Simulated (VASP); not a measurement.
Wanted: the native input for a VASP 6.6.1 run.

```
Task                   : single point
Functional             : PBE
Dispersion             : D3(BJ)
Potentials or basis    : VASP PAW PBE potentials, release 64 (C, O)
Cutoff                 : 520 eV
k mesh                 : 4 × 4 × 1
Occupations            : gaussian, width 0.05 eV
Spin                   : no spin polarisation
Dipole correction      : yes
Further INCAR settings : LREAL = Auto; ALGO = Normal; EDIFF = 1e-07; NBANDS = 112
```

The structure of C41O lies in POSCAR:

```
C41O
1.0
    7.2946484380      0.0000000000      0.0000000000
   -3.3317658956      7.8620301879      0.0000000000
    0.0000000000      0.0000000000     23.5809581711
C O
41 1
Direct
    0.2500899670      0.1666966556      0.1696283913
    0.2500899670      0.6666966556      0.1696283913
    0.7500899670      0.1666966556      0.1696283913
    0.7500899670      0.6666966556      0.1696283913
    0.2499100331      0.3333033444      0.1696283913
    0.2499100331      0.8333033444      0.1696283913
    0.7499100330      0.3333033444      0.1696283913
    0.7499100331      0.8333033444      0.1696283913
    0.2500899670      0.4166966557      0.2218942371
    0.2500899670      0.9166966557      0.2218942371
    0.7500899670      0.4166966557      0.2218942371
    0.7500899670      0.9166966557      0.2218942371
    0.2499100331      0.0833033444      0.2218942371
    0.2499100331      0.5833033444      0.2218942371
    0.7499100331      0.0833033444      0.2218942371
    0.7499100331      0.5833033444      0.2218942371
    0.2500106166      0.1676584830      0.2741412246
    0.2500106166      0.6676584830      0.2741412246
    0.7500106166      0.1676584830      0.2741412246
    0.7500106166      0.6676584830      0.2741412246
    0.2499893834      0.3323415170      0.2741412246
    0.2499893834      0.8323415170      0.2741412246
    0.7499893834      0.3323415170      0.2741412246
    0.7499893834      0.8323415170      0.2741412246
    0.2500643137      0.4183240206      0.3266192408
    0.2500643137      0.9183240206      0.3266192408
    0.7500643137      0.4183240206      0.3266192408
    0.7500643137      0.9183240206      0.3266192408
    0.2499356863      0.0816759794      0.3266192408
    0.2499356863      0.5816759794      0.3266192408
    0.7499356863      0.0816759794      0.3266192408
    0.7499356863      0.5816759794      0.3266192408
    0.2498811848      0.1772167637      0.3744953071
    0.2498811848      0.6772167637      0.3744953071
    0.7498811848      0.1772167637      0.3744953071
    0.7498811848      0.6772167637      0.3744953071
    0.2501188152      0.3227832363      0.3744953071
    0.2501188152      0.8227832363      0.3744953071
    0.7501188152      0.3227832363      0.3744953071
    0.7501188152      0.8227832363      0.3744953071
    0.2498811848      0.5522167637      0.5504847630
    0.2498811848      0.5522167637      0.5017166005
```

These files were run (other wordings do the same):

INCAR

```
SYSTEM = C41O
ALGO = Normal ; DIPOL = 0.5 0.5 0.285
EDIFF = 1E-7 ; ENCUT = 520
GGA = PE ; IDIPOL = 3
ISIF = 2 ; ISMEAR = 0
IVDW = 12 ; LASPH = .TRUE.
LCHARG = .FALSE. ; LDIPOL = .TRUE.
LREAL = Auto ; LUSENCCL = .FALSE.
LWAVE = .FALSE. ; NBANDS = 112
NELM = 80 ; PREC = Accurate
SIGMA = 0.05
```

KPOINTS

```
k-points
0
G
  4 4 1
  0 0 0
```

Potentials or basis: VASP PAW PBE potentials, release 64 (C, O).

Launch:

```bash
$ cat potpaw_PBE.64/C/POTCAR potpaw_PBE.64/O/POTCAR > POTCAR
$ mpirun -np 1 vasp_std > vasp.out
```

Results of the run:

* Largest force: 6.695 eV/Å
* Band gap on the k mesh: 0.01 eV (least direct gap 0.03 eV)
* Dispersion energy per atom: -0.113 eV

Wall time 5.9 min on 1 × NVIDIA H100 80GB with 1 thread of AMD EPYC 7R13 Processor (Zen 3), with other jobs on the host, peak memory 2.4 GiB.
